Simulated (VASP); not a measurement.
# LiFeN (P-6m2) in VASP: further runs

LiFeN is run at these levels: PBEsol, PBE; tasks: single point.

Everything below comes from runs of VASP 6.6.1. Logs are shortened: lines on timing, memory, paths and dates and some standing lists are left out, and cuts for length are marked.

## (1) The cell of the first run

It takes space group P-6m2 (No. 187, hexagonal). The conventional cell has a = 3.101 Å, b = 3.101 Å, c = 4.145 Å, α = 90.00°, β = 90.00°, γ = 120.00°. Li (site symmetry -6m2) has 2 N at 2.07 Å and 6 Fe at 2.74 Å within 2.8 Å. Within 2.4 Å of Fe (site symmetry -6m2) lie 3 N at 1.79 Å. Within 2.4 Å of N (site symmetry -6m2) lie 3 Fe at 1.79 Å and 2 Li at 2.07 Å.

## (2) Single point, PBEsol, collinear spin, ferromagnetic start

Contents of INCAR:

```
SYSTEM = LiFeN
PREC = Accurate
ENCUT = 750
EDIFF = 1E-6
ISMEAR = 0
SIGMA = 0.1
LREAL = .False.
LASPH = .True.
NELM = 200
ALGO = Normal
ISIF = 2
LWAVE = .False.
LCHARG = .False.
ISPIN = 2
MAGMOM = 0 0.45 0
LORBIT = 11
LMAXMIX = 4
GGA = PS
NBANDS = 19
GGA_COMPAT = .False.
```

Contents of KPOINTS:

```
Automatic mesh
0
Gamma
  6 6 4
  0 0 0
```

Contents of POSCAR:

```
LiFeN
1.0
    3.1006003459      0.0000000000      0.0000000000
   -1.5503001730      2.6851986665      0.0000000000
    0.0000000000      0.0000000000      4.1453390000
Li Fe N
1 1 1
Direct
    0.3333333333      0.6666666667      0.0000000000
    0.6666666667      0.3333333333      0.5000000000
    0.3333333333      0.6666666667      0.5000000000
```

Potentials or basis: VASP PAW PBE potentials, release 64 (Li_sv, Fe, N).

Run with:

```
$ cat potpaw_PBE.64/Li_sv/POTCAR potpaw_PBE.64/Fe/POTCAR potpaw_PBE.64/N/POTCAR > POTCAR
$ mpirun -np 1 vasp_std > vasp.out
```

OUTCAR:

```text
SYSTEM = LiFeN
   PREC = Accurate
   ENCUT = 750
   EDIFF = 1E-6
   ISMEAR = 0
   LREAL = .False.
   LASPH = .True.
   NELM = 200
   ISIF = 2
   ISPIN = 2
   LORBIT = 11
   GGA = PS

 ion  position               nearest neighbor table
   1  0.333  0.667  0.000-   3 2.07   3 2.07   2 2.74   2 2.74   2 2.74   2 2.74   2 2.74   2 2.74

   2  0.667  0.333  0.500-   3 1.79   3 1.79   3 1.79   1 2.74   1 2.74   1 2.74   1 2.74   1 2.74
                             1 2.74
   3  0.333  0.667  0.500-   2 1.79   2 1.79   2 1.79   1 2.07   1 2.07

  LATTYP: Found a hexagonal cell.
 ALAT       =     3.1006003459
 C/A-ratio  =     1.3369472159

  Lattice vectors:

 A1 = (   3.1006003459,   0.0000000000,   0.0000000000)
 A2 = (  -1.5503001730,   2.6851986665,   0.0000000000)
 A3 = (   0.0000000000,   0.0000000000,   4.1453390000)

Analysis of symmetry for initial positions (statically):
=====================================================================
 Subroutine PRICEL returns:
 Original cell was already a primitive cell.

 Routine SETGRP: Setting up the symmetry group for a
 hexagonal supercell.

 Subroutine GETGRP returns: Found 12 space group operations
 (whereof 12 operations were pure point group operations)
 out of a pool of 24 trial point group operations.

The static configuration has the point symmetry D_3h.

Analysis of symmetry for dynamics (positions and initial velocities):
=====================================================================
 Subroutine PRICEL returns:
 Original cell was already a primitive cell.

 Routine SETGRP: Setting up the symmetry group for a
 hexagonal supercell.

 Subroutine GETGRP returns: Found 12 space group operations
 (whereof 12 operations were pure point group operations)
 out of a pool of 24 trial point group operations.

The dynamic configuration has the point symmetry D_3h.

Analysis of structural, dynamic, and magnetic symmetry:
=====================================================================
 Subroutine PRICEL returns:
 Original cell was already a primitive cell.

 Routine SETGRP: Setting up the symmetry group for a
 hexagonal supercell.

 Subroutine GETGRP returns: Found 12 space group operations
 (whereof 12 operations were pure point group operations)
 out of a pool of 24 trial point group operations.

The overall configuration has the point symmetry D_3h.

 Subroutine INISYM returns: Found 12 space group operations
 (whereof 12 operations are pure point group operations),
[... 118 lines left out ...]
   LORBIT       =     11    0 simple, 1 ext, 2 COOP (PROOUT), +10 PAW based schemes
   GGA     = PS    functional components
   LHFCALC =     F    Hartree Fock is set to
   AEXX    =    0.0000 exact exchange contribution
   IVDW    =     0    specifies the selected vdW correction
   LEPSILON=     F    determine dielectric tensor
   LRPA    =     F    only Hartree local field effects (RPA)
 spin polarized calculation
 Gauss-broadening in eV      SIGMA  =   0.10
  energy-cutoff  :      750.00
  volume of cell :       34.51
 maximum number of plane-waves:      1636
 NGX is ok and might be reduce to    28

 number of electron      16.0000000 magnetization       0.0353925

 Free energy of the ion-electron system (eV)
  ---------------------------------------------------
  ext. energy  EPLUGINS =         0.00000000
  ---------------------------------------------------
  free energy    TOTEN  =       -20.09712643 eV

  energy without entropy =      -20.08617779  energy(sigma->0) =      -20.09165211

 E-fermi :   3.7764     XC(G=0): -10.3899

 val. band max:        3.6737541989   @ k =   0.3333   0.0000   0.0000
 cond. band min:       3.7883014379   @ k =   0.1667   0.1667   0.2500
 fundamental gap:      0.1145472390
 Fermi energy:         3.7764475082

 spin component 1

 k-point     1 :       0.0000    0.0000    0.0000
  band No.  band energies     occupation
      1     -41.3305      1.00000
      2     -12.5878      1.00000
      3      -2.6662      1.00000
      4      -2.6662      1.00000
      5      -1.2382      1.00000
      6       1.0239      1.00000
[... 438 lines left out ...]
      5      -1.2463      1.00000
      6       1.2337      1.00000
[... 11 lines left out ...]
     18      22.9615      0.00000
     19      23.2311      0.00000
 Fermi energy:         3.7764475082

 spin component 2

 k-point     1 :       0.0000    0.0000    0.0000
  band No.  band energies     occupation
      1     -41.3308      1.00000
      2     -12.5850      1.00000
      3      -2.6488      1.00000
      4      -2.6488      1.00000
      5      -1.2365      1.00000
      6       1.0328      1.00000
[... 439 lines left out ...]
      6       1.2716      1.00000
[... 11 lines left out ...]
     18      22.9617      0.00000
     19      23.2434      0.00000

------------------------ aborting loop because EDIFF is reached ----------------------------------------

  FORCE on cell =-STRESS in cart. coord.  units (eV):
  Direction    XX          YY          ZZ          XY          YZ          ZX
  --------------------------------------------------------------------------------------
  -------------------------------------------------------------------------------------
  Total       -1.2986325     -1.2986325     -0.3195781      0.0000000      0.0000000      0.0000000
  in kB      -60.2857388    -60.2857388    -14.8356076      0.0000000      0.0000000      0.0000000
  external PRESSURE =     -45.1356950 kB  Pullay stress =       0.0000000 kB

 VOLUME and BASIS-vectors are now :
 -----------------------------------------------------------------------------
  energy-cutoff  :      750.00
  volume of cell :       34.51
      direct lattice vectors                 reciprocal lattice vectors
     3.100600346  0.000000000  0.000000000     0.322518186  0.186205962  0.000000000
    -1.550300173  2.685198666  0.000000000     0.000000000  0.372411923  0.000000000
     0.000000000  0.000000000  4.145339000     0.000000000  0.000000000  0.241234794

 POSITION                                       TOTAL-FORCE (eV/Angst)
 -----------------------------------------------------------------------------------
     -0.00000      1.79013      0.00000        -0.000000      0.000000      0.000000
      1.55030      0.89507      2.07267        -0.000000     -0.000000      0.000000
     -0.00000      1.79013      2.07267         0.000000     -0.000000      0.000000
 -----------------------------------------------------------------------------------
    total drift:                               -0.000000      0.000000     -0.000000

  FREE ENERGIE OF THE ION-ELECTRON SYSTEM (eV)
  ---------------------------------------------------
  free  energy   TOTEN  =       -20.0971264273 eV

  energy  without entropy=      -20.0861777880  energy(sigma->0) =      -20.09165211

 total charge

# of ion       s       p       d       tot
------------------------------------------
    1        2.027   0.073   0.000   2.101
    2        0.540   0.627   6.525   7.692
    3        1.260   2.407   0.000   3.667
--------------------------------------------------
tot          3.828   3.107   6.525  13.460

 magnetization (x)

# of ion       s       p       d       tot
------------------------------------------
    1       -0.000  -0.000   0.000  -0.000
    2        0.000   0.001   0.033   0.035
    3        0.000  -0.000   0.000   0.000
--------------------------------------------------
tot          0.000   0.001   0.033   0.035
```

stdout:

```text
POSCAR found type information on POSCAR LiFeN
 POSCAR found :  3 types and       3 ions
 scaLAPACK will be used
 -----------------------------------------------------------------------------
|                                                                             |
|                                                                             |
|     You enforced a specific xc type in the INCAR file but a different       |
|     I HOPE YOU KNOW WHAT YOU ARE DOING!                                     |
|                                                                             |
 -----------------------------------------------------------------------------

 LDA part: xc-table for (Slater+PW92), standard interpolation
 POSCAR, INCAR and KPOINTS ok, starting setup
 FFT: planning ... GRIDC
 FFT: planning ... GRID_SOFT
 FFT: planning ... GRID
 WAVECAR not read
 entering main loop
```

It took 55 s on 1 thread of Intel Xeon (Emerald Rapids), shared host; peak memory 0.22 GiB.

What came out:

* Free energy: -20.0971 eV
* Pressure: -4.5 GPa
* Band gap on the k mesh: zero (filled and empty bands overlap)
* Net moment: 0.04 μB per cell
* Site moments: Li -0.00; Fe +0.04; N +0.00 μB
* Valence electrons inside the program's atomic spheres: Li 2.10; Fe 7.69; N 3.67

Caveat: the k points lie up to 0.39 Å⁻¹ apart, too coarse for converged energies and pressures of a metal; the PAW data sets were made with another functional, which shifts forces and pressure a little.

## (3) Single point, PBE, collinear spin, ferromagnetic start

Contents of INCAR:

```
SYSTEM = LiFeN
ALGO = Normal ; EDIFF = 1E-6
ENCUT = 750 ; GGA = PE
GGA_COMPAT = .FALSE. ; ISIF = 2
ISMEAR = 0 ; ISPIN = 2
ISYM = 0 ; LASPH = .TRUE.
LCHARG = .TRUE. ; LELF = .TRUE.
LMAXMIX = 4 ; LORBIT = 11
LREAL = .FALSE. ; LVHAR = .TRUE.
LWAVE = .FALSE. ; MAGMOM = 0 0.45 0
NBANDS = 19 ; NELM = 200
PREC = Accurate ; SIGMA = 0.1
```

Contents of KPOINTS:

```
Automatic mesh
0
Gamma
  3 3 2
  0.25 0.25 0.25
```

POSCAR is that of step 2.

Potentials or basis: VASP PAW PBE potentials, release 64 (Li_sv, Fe, N).

Run with:

```
$ cat potpaw_PBE.64/Li_sv/POTCAR potpaw_PBE.64/Fe/POTCAR potpaw_PBE.64/N/POTCAR > POTCAR
$ mpirun -np 1 vasp_std > vasp.out
```

Run time: 3.5 min. Hardware: 1 thread of Intel Xeon 8481C, shared host; peak memory 0.34 GiB.

Results (log left out):

- Free energy: -19.0003 eV
- Pressure: -0.9 GPa
- Band gap on the k mesh: 0.16 eV (least direct gap 0.63 eV)
- Net moment: 0.00 μB per cell
- Valence electrons inside the program's atomic spheres: Li 2.09; Fe 7.68; N 3.69

Stress tensor (GPa, compression positive):
```
-0.79  0.00  0.00
 0.00 -0.79  0.00
 0.00  0.00 -1.07
```

Levels at points of the mesh, in eV from the valence-band top:
Spin up:
| k point | band 5 | band 6 | band 7 | band 8 | band 9 | band 10 | band 11 | band 12 |
| --- | --- | --- | --- | --- | --- | --- | --- | --- |
| (0.08, 0.08, 0.12) | -4.85 | -2.13 | -0.69 | -0.34 | 2.31 | 3.13 | 3.44 | 7.50 |
Spin down:
```tsv
k point	band 5	band 6	band 7	band 8	band 9	band 10	band 11	band 12
(0.08, 0.08, 0.12)	-4.85	-2.13	-0.69	-0.34	2.31	3.13	3.44	7.50
```

Caveat: a shifted mesh leaves out Γ, where band edges can lie. A k mesh can miss the band edges.

## (4) Single point, PBE, collinear spin, ferromagnetic start

Contents of INCAR:

```
SYSTEM = LiFeN
PREC = Accurate
ENCUT = 750
EDIFF = 1E-6
ISMEAR = 0
SIGMA = 0.1
LREAL = .False.
LASPH = .True.
NELM = 200
ALGO = Normal
ISIF = 2
LWAVE = .False.
LCHARG = .False.
ISPIN = 2
MAGMOM = 0 0.45 0
LORBIT = 11
LMAXMIX = 4
GGA = PE
ISYM = 0
NBANDS = 19
GGA_COMPAT = .False.
```

Contents of KPOINTS:

```
Automatic mesh
0
Gamma
  3 3 1
  0.5 0.5 0.5
```

POSCAR is that of step 3.

Potentials or basis: VASP PAW PBE potentials, release 64 (Li_sv, Fe, N).

Run with:

```
$ cat potpaw_PBE.64/Li_sv/POTCAR potpaw_PBE.64/Fe/POTCAR potpaw_PBE.64/N/POTCAR > POTCAR
$ mpirun -np 1 vasp_std > vasp.out
```

OUTCAR:

```text
SYSTEM = LiFeN
   PREC = Accurate
   ENCUT = 750
   EDIFF = 1E-6
   ISMEAR = 0
   LREAL = .False.
   LASPH = .True.
   NELM = 200
   ISIF = 2
   ISPIN = 2
   LORBIT = 11
   GGA = PE
   ISYM = 0

 ion  position               nearest neighbor table
   1  0.333  0.667  0.000-   3 2.07   3 2.07   2 2.74   2 2.74   2 2.74   2 2.74   2 2.74   2 2.74

   2  0.667  0.333  0.500-   3 1.79   3 1.79   3 1.79   1 2.74   1 2.74   1 2.74   1 2.74   1 2.74
                             1 2.74
   3  0.333  0.667  0.500-   2 1.79   2 1.79   2 1.79   1 2.07   1 2.07

[... 823 lines left out ...]
  energy-cutoff  :      750.00
  volume of cell :       34.51
      direct lattice vectors                 reciprocal lattice vectors
     3.100600346  0.000000000  0.000000000     0.322518186  0.186205962  0.000000000
    -1.550300173  2.685198666  0.000000000     0.000000000  0.372411923  0.000000000
     0.000000000  0.000000000  4.145339000     0.000000000  0.000000000  0.241234794

 POSITION                                       TOTAL-FORCE (eV/Angst)
 -----------------------------------------------------------------------------------
     -0.00000      1.79013      0.00000        -0.000002     -0.000002      0.000000
      1.55030      0.89507      2.07267        -0.000006     -0.000002     -0.000000
     -0.00000      1.79013      2.07267         0.000008      0.000004      0.000000
 -----------------------------------------------------------------------------------
    total drift:                                0.000010     -0.000010     -0.000001

  FREE ENERGIE OF THE ION-ELECTRON SYSTEM (eV)
  ---------------------------------------------------
  free  energy   TOTEN  =       -17.7417278235 eV

  energy  without entropy=      -17.7169233928  energy(sigma->0) =      -17.72932561

 total charge

# of ion       s       p       d       tot
------------------------------------------
    1        2.043   0.052   0.000   2.095
    2        0.535   0.647   6.533   7.715
    3        1.257   2.425   0.000   3.681
--------------------------------------------------
tot          3.835   3.124   6.533  13.491

 magnetization (x)

# of ion       s       p       d       tot
------------------------------------------
    1       -0.000  -0.000   0.000  -0.000
    2       -0.000  -0.000  -0.004  -0.004
    3        0.000   0.001   0.000   0.001
--------------------------------------------------
tot         -0.000   0.000  -0.004  -0.004
```

OSZICAR:

```text
N       E                     dE             d eps       ncg     rms          rms(c)
DAV:   1     0.118537283513E+03    0.11854E+03   -0.83356E+03  1140   0.118E+03
DAV:   2    -0.842768377114E+01   -0.12696E+03   -0.10958E+03  1162   0.274E+02
[... 49 lines left out ...]
DAV:  52    -0.177422671621E+02    0.12632E-03   -0.11882E-05  1647   0.488E-02    0.216E-01
DAV:  53    -0.177419947316E+02    0.27243E-03   -0.24838E-05  1566   0.691E-02    0.166E-01
DAV:  54    -0.177418408854E+02    0.15385E-03   -0.22466E-05  1590   0.590E-02    0.113E-01
DAV:  55    -0.177417515859E+02    0.89300E-04   -0.15330E-05  1573   0.551E-02    0.574E-02
DAV:  56    -0.177417272004E+02    0.24386E-04   -0.14440E-05  1566   0.458E-02    0.270E-02
DAV:  57    -0.177417278235E+02   -0.62312E-06   -0.49966E-06  1512   0.311E-02
   1 F= -.17741728E+02 E0= -.17729326E+02  d E =-.248044E-01  mag=    -0.0022
```

Wall time 2.3 min (1 thread of Intel Xeon 8481C, shared host); peak memory 0.22 GiB.

Results:

* Free energy: -17.7417 eV
* Pressure: 5.3 GPa
* Band gap on the k mesh: zero (filled and empty bands overlap)
* Net moment: 0.00 μB per cell
* Valence electrons inside the program's atomic spheres: Li 2.10; Fe 7.71; N 3.68

Caveat: the k points lie up to 1.52 Å⁻¹ apart, too coarse for converged energies, forces and pressures.

## (5) The runs side by side

```tsv
level	k mesh	gap on the mesh (eV)	pressure (GPa)	moment (μB)
PBEsol	6 × 6 × 4	none	-4.5	0.04
PBE	3 × 3 × 2, shifted	0.16	-0.9	0.00
PBE	3 × 3 × 1, shifted	none	5.3	0.00
```

Alike in all rows: task single point; potentials or basis VASP PAW PBE potentials, release 64 (Li_sv, Fe, N); spin collinear, ferromagnetic start; cell as given; cutoff (eV) 750; smearing gaussian 0.1 eV.

Caveats: some runs use coarse meshes; the PAW data sets were made with another functional, which shifts forces and pressure a little (at least some runs); a shifted mesh leaves out Γ, where band edges can lie (at least some runs).

Total energies depend on the potentials used, so only differences within one code and one set of settings carry meaning.

The gap in the log of VASP goes by the Fermi energy; the results here count the filled bands.